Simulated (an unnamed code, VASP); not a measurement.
**Two plane-wave programs on TiO2**

Contents of INCAR:

```
SYSTEM = TiO2
PREC = Accurate
ENCUT = 1340
EDIFF = 1E-6
ISMEAR = -1
SIGMA = 0.02
LREAL = .False.
LASPH = .True.
NELM = 200
ALGO = Normal
ISIF = 2
LWAVE = .False.
LCHARG = .True.
ISPIN = 2
MAGMOM = 1 1 0 0 0 0
LORBIT = 11
LMAXMIX = 4
LDAU = .True.
LDAUTYPE = 2
LDAUL = 2 -1
LDAUU = 3 0
LDAUJ = 0 0
LDAUPRINT = 1
GGA = PE
LELF = .True.
LVHAR = .True.
NBANDS = 37
GGA_COMPAT = .False.
```

Contents of KPOINTS:

```
regular mesh
0
Gamma
  5 5 7
  0 0 0
```

File POSCAR:

```
TiO2
1.0
    4.5887800000      0.0000000000      0.0000000000
    0.0000000000      4.5887800000      0.0000000000
    0.0000000000      0.0000000000      2.9575600000
Ti O
2 4
Direct
    0.0000000000      0.0000000000      0.0000000000
    0.5000000000      0.5000000000      0.5000000000
    0.3023300000      0.3023300000      0.0000000000
    0.1976700000      0.8023300000      0.5000000000
    0.6976700000      0.6976700000      0.0000000000
    0.8023300000      0.1976700000      0.5000000000
```

Input for the unnamed code:

```yaml
crystal:
  lattice:
    - [4.58878, 0.0, 0.0]
    - [0.0, 4.58878, 0.0]
    - [0.0, 0.0, 2.95756]
  atoms:
    - { symbol: Ti, position: [0.0, 0.0, 0.0], spin: 1.0 }
    - { symbol: Ti, position: [0.5, 0.5, 0.5], spin: 1.0 }
    - { symbol: O, position: [0.30233, 0.30233, 0.0] }
    - { symbol: O, position: [0.19767, 0.80233, 0.5] }
    - { symbol: O, position: [0.69767, 0.69767, 0.0] }
    - { symbol: O, position: [0.80233, 0.19767, 0.5] }
magnetization:
  spin_polarized: true
hamiltonian:
  xc: pbe
  pseudopotentials: { kind: paw }
  hubbard: { sites: [{ species: Ti, l: d, u_eff: 3.0 }] }
basis:
  ecutwfc: 420
kpoints:
  mp_grid: { grid: [5, 5, 7] }
scf:
  occupations: { method: fermi_dirac, width: 0.02 }
  lower_state_search: "off"
output:
  forces: true
  stress: true
```

Alike in both runs: task single point; functional PBE; k mesh 5 × 5 × 7; occupations fermi-dirac, width 0.02 eV; collinear spin; Hubbard terms Ti d U = 3.0 eV.

```csv
,VASP,unnamed code
version,VASP 6.6.1,unnamed code
potentials or method,"VASP PAW PBE potentials, release 64 (Ti_sv, O_h)","PAW, plane waves, scalar-relativistic"
plane-wave cutoff (eV),1340,420
valence electrons in the cell,48,48
```

VASP gave:

* pressure (GPa): 11.0
* traceless stress, the component that is largest in VASP (GPa): 1.60
* rms of the force components (eV/Å): 0.083
* net moment per atom (μB): 0.00

Question: Estimate the unnamed code's values.

Answer: Pressure (GPa): 7.6; traceless stress, the component that is largest in VASP (GPa): 1.36; rms of the force components (eV/Å): 0.124; net moment per atom (μB): 0.00.

The programs project onto different local orbitals, so the same U acts differently, and such runs can settle in different states. Atom by atom the forces differ by 0.041 eV/Å (rms over components). The unnamed code's warnings: seeded moment not kept.
